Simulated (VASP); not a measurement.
Here is a VASP 6.6.1 calculation.

Contents of POSCAR:

```
H
1.0
   12.0000000000      0.0000000000      0.0000000000
    0.0000000000     12.3000000000      0.0000000000
    0.0000000000      0.0000000000     12.6000000000
H
2
Direct
    0.5000000000      0.5000000000      0.4705755676
    0.5000000000      0.5000000000      0.5294244324
```

INCAR.step1

```
SYSTEM = H
ALGO     = Normal         ! electronic algorithm
EDIFF    = 1E-5           ! SCF threshold, eV
ENCUT    = 520            ! plane-wave cutoff, eV
GGA      = PE             ! functional
ISIF     = 2              ! what is computed and relaxed
ISMEAR   = -1             ! smearing method
LASPH    = .True.         ! aspherical terms in the spheres
LCHARG   = .False.        ! write CHGCAR
LREAL    = .False.        ! projectors in reciprocal space
LWAVE    = .True.         ! write WAVECAR
NBANDS   = 8              ! bands
NELM     = 80             ! most SCF steps
PREC     = Accurate       ! precision mode
SIGMA    = 0.01           ! smearing width, eV
```

Contents of INCAR.step2:

```
SYSTEM = H
AEXX     = 0.25           ! exact-exchange fraction
ALGO     = Normal         ! electronic algorithm
EDIFF    = 1E-6           ! SCF threshold, eV
ENCUT    = 520            ! plane-wave cutoff, eV
ISIF     = 2              ! what is computed and relaxed
ISMEAR   = -1             ! smearing method
ISTART   = 1            
LASPH    = .True.         ! aspherical terms in the spheres
LCHARG   = .False.        ! write CHGCAR
LHFCALC  = .True.         ! exact exchange
LMIXTAU  = .True.       
LREAL    = .False.        ! projectors in reciprocal space
LWAVE    = .False.        ! write WAVECAR
METAGGA  = R2SCAN         ! meta-GGA
NBANDS   = 8              ! bands
NELM     = 80             ! most SCF steps
PREC     = Accurate       ! precision mode
PRECFOCK = Normal       
SIGMA    = 0.01           ! smearing width, eV
```

The input KPOINTS:

```
k-points
0
Gamma
  1 1 1
  0 0 0
```

Potentials or basis: VASP PAW PBE potentials, release 64 (H).

The run is started by

```sh
$ cat potpaw_PBE.64/H/POTCAR > POTCAR
$ cp INCAR.step1 INCAR
$ mpirun -np 1 vasp_gam > vasp.out
$ cp INCAR.step2 INCAR
$ mpirun -np 1 vasp_gam > vasp.out
```

**Question.** Predict the gap between the frontier levels.

**Answer.** 12.26 eV.

**Question.** Predict the largest force.

**Answer.** 0.096 eV/Å.

Forces in eV/Å, atoms in the order of the input:
```
H    0.000  0.000  0.096
H    0.000  0.000 -0.096
```

Caveat: the PAW data sets were made with another functional, which shifts forces and pressure a little.

Cost: the r2SCAN0 single point behind this (2 atoms in its input) took 5.5 min (wall time) on one MPI rank of Intel Xeon Platinum 8488C (Sapphire Rapids). The host was shared with other jobs.
